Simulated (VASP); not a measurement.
Here is a VASP 6.6.1 calculation.

INCAR

```
SYSTEM = SiNi
PREC = Accurate
ENCUT = 600
EDIFF = 1E-6
ISMEAR = 0
SIGMA = 0.1
LREAL = .False.
LASPH = .True.
NELM = 120
ALGO = Normal
ISIF = 2
LWAVE = .False.
LCHARG = .False.
GGA = PE
NBANDS = 38
GGA_COMPAT = .False.
```

Contents of KPOINTS:

```
Automatic mesh
0
Gamma
  8 10 6
  0 0 0
```

The input POSCAR:

```
SiNi
1.0
    5.1731000000      0.0000000000      0.0000000000
    0.0000000000      3.3381000000      0.0000000000
    0.0000000000      0.0000000000      5.6049000000
Si Ni
4 4
Direct
    0.3214146136      0.7500000000      0.0828436259
    0.1785853864      0.2500000000      0.5828436259
    0.8214146136      0.7500000000      0.4171563741
    0.6785853864      0.2500000000      0.9171563741
    0.0083524220      0.2500000000      0.1878147538
    0.4916475780      0.7500000000      0.6878147538
    0.5083524220      0.2500000000      0.3121852462
    0.9916475780      0.7500000000      0.8121852462
```

Potentials or basis: VASP PAW PBE potentials, release 64 (Si, Ni).

The run is started by

```sh
$ cat potpaw_PBE.64/Si/POTCAR potpaw_PBE.64/Ni/POTCAR > POTCAR
$ mpirun -np 1 vasp_std > vasp.out
```

Problem. Estimate the band gap on the k mesh.

Solution. Zero (bands 28 and 29 overlap by 1.73 eV).

Problem. Predict the largest force.

Solution. 0.010 eV/Å.

Problem. What does it give for the pressure?

Solution. 1.7 GPa.

Forces in eV/Å, atoms in the order of the input:
```
Si  -0.001  0.000  0.002
Si   0.001  0.000  0.002
Si  -0.001  0.000 -0.002
Si   0.001  0.000 -0.002
Ni   0.010  0.000 -0.002
Ni  -0.010  0.000 -0.002
Ni   0.010  0.000  0.002
Ni  -0.010  0.000  0.002
```

Spin polarisation is off, so any magnetic state and its effect on volume and gap are missing.

Timing: the PBE single point behind this (8 atoms in its input) took 13 min (wall time) on one MPI rank of virtual AMD Turin. The host was shared with other jobs.
